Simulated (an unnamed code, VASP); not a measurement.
TiMoS4: VASP beside the unnamed code

```
Ti Mo S
1.0
     0.00000    3.84791    3.84791
     3.84791    0.00000    3.84791
     3.84791    3.84791    0.00000
Ti Mo S
1 1 4
Direct
  0.75000 0.75000 0.75000
  0.00000 0.00000 0.00000
  0.37486 0.37486 0.87541
  0.87541 0.37486 0.37486
  0.37486 0.37486 0.37486
  0.37486 0.87541 0.37486
```

Change from the starting cell: species swapped into the TmInCu4 type (F-43m, No. 216).

Alike in both runs: task relaxation of cell and atoms; functional PBE; k mesh 4 × 4 × 4; occupations gaussian, width 0.1 eV; collinear spin.

```csv
,VASP,unnamed code
version,VASP 6.6.1,unnamed code
potentials or method,"VASP PAW PBE potentials, release 64 (Ti_sv, Mo_sv, S), cutoff 600 eV","scalar-relativistic, plane waves, PAW"
valence electrons in the cell,50,50
```

|  | VASP | unnamed code | unnamed code less VASP |
| --- | --- | --- | --- |
| gap on the k mesh at the Fermi level, each at its own relaxed structure (eV) | none | none | - |
| net moment per atom (μB) | 0.00 | 0.12 | +0.115 |
| size of the moment on the site where the two differ most (μB) | 0.01 | 0.31 | +0.309 |
| relaxed volume (Å³/atom) | 15.22 | 15.28 | +0.054 |
| relaxed cell length with the largest relative difference (Å) | 5.055 | 5.061 | +0.0060 |

The net moments are unlike, so the other rows may belong to different states. Site moments also hang on the region over which each program counts them. A gap of «none» marks a metal or a gap that the smearing closes. The unnamed code's warnings: seeded moment not kept.

Noted on VASP's run: the volume moved by over 15 %.

How long it took:

- unnamed code: 69 s of wall time on 1 thread of an Arm Neoverse V1, started by `dft run input.yaml --threads 1 --pin off --max-ram 2560MiB --backend cpu --events-out ev --progress --plain --runs-dir out`.

Each time is that of a single run on a host shared with other jobs, which can slow it. The unnamed code's time covers its whole relaxation, of 6 steps. The unnamed code was a development build.
